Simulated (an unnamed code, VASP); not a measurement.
## One calculation of SiGe3, two programs

```xyz
8
Lattice="1.9736 3.4183 0.0000 -0.0012 0.0007 6.5204 5.9243 -3.4204 -0.0015" Properties=species:S:1:pos:R:3 pbc="T T T"
Ge    1.9631    1.1455    0.4024
Ge    3.9605   -2.2866    0.4489
Ge    2.0036   -1.1568    3.6595
Ge    1.9441    1.1565    2.8601
Ge    5.9115   -1.1341    6.0692
Ge    1.9846   -1.1458    6.1172
Si    5.8954   -1.1248    3.6495
Si    3.9766   -2.2959    2.8686
```

Alike in both runs: functional PBEsol; k mesh 10 × 6 × 6; occupations gaussian, width 0.1 eV; no spin polarisation.

The unnamed code relaxed the structure, and its values are those at the end. VASP's run is a single point on that final structure, the one shown.

|  | VASP | unnamed code |
| --- | --- | --- |
| version | VASP 6.6.1 | unnamed code |
| potentials or method | VASP PAW PBE potentials, release 64 (Ge_d, Si) | scalar-relativistic, plane waves, PAW |
| plane-wave cutoff (eV) | 520 | 420 |
| valence electrons in the cell | 92 | 92 |

VASP gave:

```
gap on the k mesh at the Fermi level (eV) : 0.04
least direct gap on the mesh (eV)         : 0.04
pressure (GPa)                            : -0.1
rms of the force components (eV/Å)        : 0.008
```

Problem. What did the unnamed code give for the same quantities?

Solution. gap on the k mesh at the Fermi level (eV): 0.04; least direct gap on the mesh (eV): 0.04; pressure (GPa): 0.0; rms of the force components (eV/Å): 0.006.

VASP's potentials were made for PBE, not for PBEsol.

How long it took:

|  | unnamed code | VASP |
| --- | --- | --- |
| wall time | 168 s | not given |
| run on | 1 thread | 4 cores (one MPI rank each) |
| processor | Intel Xeon 6975P-C (Granite Rapids) | AMD EPYC 7R43 (Zen 3) |
| launch command | `dft run input.yaml --threads 1 --pin off --max-ram 2560MiB --backend cpu --events-out ev --progress --plain --runs-dir out` | `mpirun -np 4 vasp_std > vasp.out` |

Each time is that of a single run on a host shared with other jobs, which can slow it. The unnamed code's time covers its whole relaxation, of 4 steps. The unnamed code was a development build.
